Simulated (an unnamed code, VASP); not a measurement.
## Be2Se: VASP beside the unnamed code

```xyz
6
Lattice="4.5117 0.0000 0.0000 0.0000 3.9393 0.0000 -0.3363 0.0000 5.6774" Properties=species:S:1:pos:R:3 pbc="T T T"
Be    2.2559    0.0000    0.0000
Be    2.0877    0.0000    2.8387
Be   -0.0841    2.9993    1.4193
Be   -0.2522    0.9400    4.2580
Se    0.0000    1.9697    0.0000
Se   -0.1682    1.9697    2.8387
```

Alike in both runs: task relaxation of cell and atoms; functional PBE; k mesh 4 × 4 × 3; occupations gaussian, width 0.2 eV; no spin polarisation.

|  | VASP | unnamed code |
| --- | --- | --- |
| version | VASP 6.6.1 | unnamed code |
| potentials or method | VASP PAW PBE potentials, release 64 (Be, Se), cutoff 600 eV | scalar-relativistic, plane waves, PAW |
| valence electrons in the cell | 20 | 40 |

|  | VASP | unnamed code | unnamed code less VASP |
| --- | --- | --- | --- |
| gap on the k mesh at the Fermi level, each at its own relaxed structure (eV) | none | none | - |
| relaxed volume (Å³/atom) | 13.68 | 13.68 | +0.003 |
| relaxed cell length with the largest relative difference (Å) | 3.570 | 3.602 | +0.0313 |

A gap of «none» marks a metal or a gap that the smearing closes. VASP's potentials hold 20 valence electrons a cell and the unnamed code's 40, so a difference there can come from the potentials and not from the codes.

The k mesh is coarse, so the values compare programs but aren't converged. Noted on VASP's run: the volume moved by over 15 %.

How long it took:

- unnamed code: 30 s of wall time on 1 thread of an Arm Neoverse V2, started by `dft run input.yaml --threads 1 --pin off --max-ram 2560MiB --backend cpu --events-out ev --progress --plain --runs-dir out`.

Each time is that of a single run on a shared host, so it is rough. The unnamed code's time covers its whole relaxation, of 9 steps. The unnamed code was a development build. These times show the scale of the cost.
